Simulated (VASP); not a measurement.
**H4C2O: relaxation of the atoms with PBE+D3(BJ)**

System: H4C2O.

```xyz
28
Lattice="8.5690 0.0000 0.0000 0.0000 8.5690 0.0000 0.0000 0.0000 8.5690" Properties=species:S:1:pos:R:3 pbc="T T T"
O     4.9944    0.3188    0.1404
O     4.9208    7.4151    2.4108
O     1.6214    7.6025    4.4094
O     0.2132    4.3589    6.1051
C     6.0558    0.7409    0.0044
C     4.6373    8.2347    3.1665
C     1.4066    6.8645    3.5535
C     0.1946    5.2047    5.3257
C     3.3816    4.0664    4.7899
C     0.4118    4.6114    0.9442
C     5.0674    3.4646    1.6639
C     0.9250    1.0689    2.7281
H     3.0246    4.2380    5.8051
H     4.4251    4.3711    4.7155
H     2.7824    4.6492    4.0908
H     3.2942    3.0075    4.5483
H     1.2663    4.5390    1.6165
H    -0.3746    5.1979    1.4183
H     0.0371    3.6121    0.7241
H     0.7186    5.0965    0.0179
H     4.1389    3.2754    2.2020
H     5.7860    3.9357    2.3341
H     4.8701    4.1255    0.8203
H     5.4745    2.5219    1.2994
H     1.8283    1.1555    3.3315
H     0.4575    0.1017    2.9109
H     1.1836    1.1538    1.6730
H     0.2308    1.8645    2.9972
```

* Program: VASP 6.6.1
* Task: relaxation of the atoms
* Functional: PBE
* Dispersion: D3(BJ)
* Potentials or basis: VASP PAW PBE potentials, release 64 (O, C, H)
* Cutoff: 520 eV
* k mesh: 1 × 1 × 1
* Occupations: fermi-dirac, width 0.02 eV
* Spin: no spin polarisation
* Dipole correction: no
* Further INCAR settings: LREAL = Auto; ALGO = Normal; EDIFF = 1e-07; IBRION = 2; EDIFFG = -0.3; NSW = 35

```yaml
Energy_gained_by_relaxing: 19.6 meV/atom
Ionic_steps: 23
Pressure_after_relaxing: 0.0 GPa
Largest_force_after_relaxing: 0.297 eV/Å
Dispersion_energy_per_atom: -0.026 eV
```

Forces on the atoms (eV/Å):
```
O    0.040 -0.026 -0.076
O    0.007  0.006  0.062
O    0.017  0.075  0.073
O    0.075 -0.203  0.143
C   -0.018 -0.057 -0.047
C    0.049 -0.008 -0.030
C   -0.002  0.002 -0.007
C   -0.227  0.093 -0.167
C    0.024 -0.022  0.033
C    0.002 -0.009  0.004
C    0.002  0.021 -0.004
C    0.096  0.065  0.043
H    0.028 -0.001 -0.082
H   -0.054 -0.041  0.021
H    0.027 -0.068  0.032
H    0.044  0.023  0.045
H   -0.057 -0.011 -0.043
H    0.039 -0.037 -0.029
H    0.022  0.091  0.020
H   -0.012 -0.003  0.083
H    0.075  0.012 -0.036
H   -0.069  0.017 -0.018
H    0.030 -0.028  0.044
H   -0.004  0.075  0.023
H   -0.039 -0.032  0.012
H   -0.016 -0.015  0.000
H   -0.015  0.010 -0.092
H   -0.063  0.069 -0.004
```

Stress tensor (GPa, compression positive):
```
-0.15 -0.06 -0.05
-0.06  0.11 -0.08
-0.05 -0.08  0.05
```

The path:
```tsv
step	energy change (eV)	largest force (eV/Å)	pressure (GPa)
1	0.0000	1.2941	0.39
2	1.3866	14.7953	4.19
3	-0.0236	0.7700	0.77
4	-0.0994	0.6515	0.34
5	-0.1249	0.9153	-0.11
6	-0.1670	0.6467	-0.19
7	-0.2132	1.6066	-0.39
8	-0.2359	1.2461	-0.34
9	-0.2763	1.5287	-0.17
10	-0.2810	1.7666	-0.08
11	-0.3120	1.4694	0.00
12	-0.3772	0.7820	0.22
13	-0.3928	1.0134	0.65
14	-0.4041	0.7939	0.49
15	-0.4216	0.7892	0.30
16	-0.4220	1.0275	0.27
17	-0.4456	0.9366	0.23
18	-0.4953	0.7717	0.11
19	-0.4949	1.9793	-0.22
20	-0.5125	1.1627	-0.03
21	-0.5315	1.3485	0.14
22	-0.5357	0.7447	0.09
23	-0.5497	0.2972	0.01
```

Final structure:
```
O C H
1.0
     8.56899    0.00000    0.00000
     0.00000    8.56899    0.00000
     0.00000    0.00000    8.56899
O C H
4 8 16
Cartesian
  5.0071 0.3086 8.4498
  4.9090 7.3047 2.5957
  1.9278 7.2295 4.6880
  0.2230 4.2280 6.1687
  6.0981 0.6516 8.4578
  4.6695 8.2358 3.2149
  1.6583 6.8141 3.6574
  8.3964 4.9835 5.4119
  3.3979 4.0589 4.8029
  0.4095 4.6082 0.9517
  5.0688 3.5092 1.6797
  0.8493 1.2298 2.6189
  3.0371 4.2441 5.8231
  4.4470 4.3689 4.7137
  2.7970 4.6321 4.0868
  3.3064 2.9913 4.5675
  1.2652 4.5265 1.6336
  8.1887 5.1976 1.4354
  0.0300 3.6068 0.7076
  0.7285 5.1093 0.0297
  4.1281 3.2884 2.1984
  5.7675 4.0041 2.3654
  4.8706 4.1619 0.8194
  5.5213 2.5739 1.3324
  1.7360 1.2122 3.2642
  0.2805 0.3023 2.7358
  1.1696 1.3332 1.5788
  0.2230 2.0821 2.8957
```

Levels at points of the mesh, in eV from the Fermi level:
| k point | band 34 | band 35 | band 36 | band 37 | band 38 | band 39 |
| --- | --- | --- | --- | --- | --- | --- |
| (0.00, 0.00, 0.00) | -1.01 | -0.83 | -0.57 | 5.54 | 5.71 | 5.78 |

It took 12 min on 1 thread of AMD EPYC 7R13 Processor (Zen 3) (shared host), peak memory 0.59 GiB.

Caveat: the k points lie up to 0.73 Å⁻¹ apart; the relaxation stopped at a loose force limit of 0.3 eV/Å, so its end isn't a converged minimum.
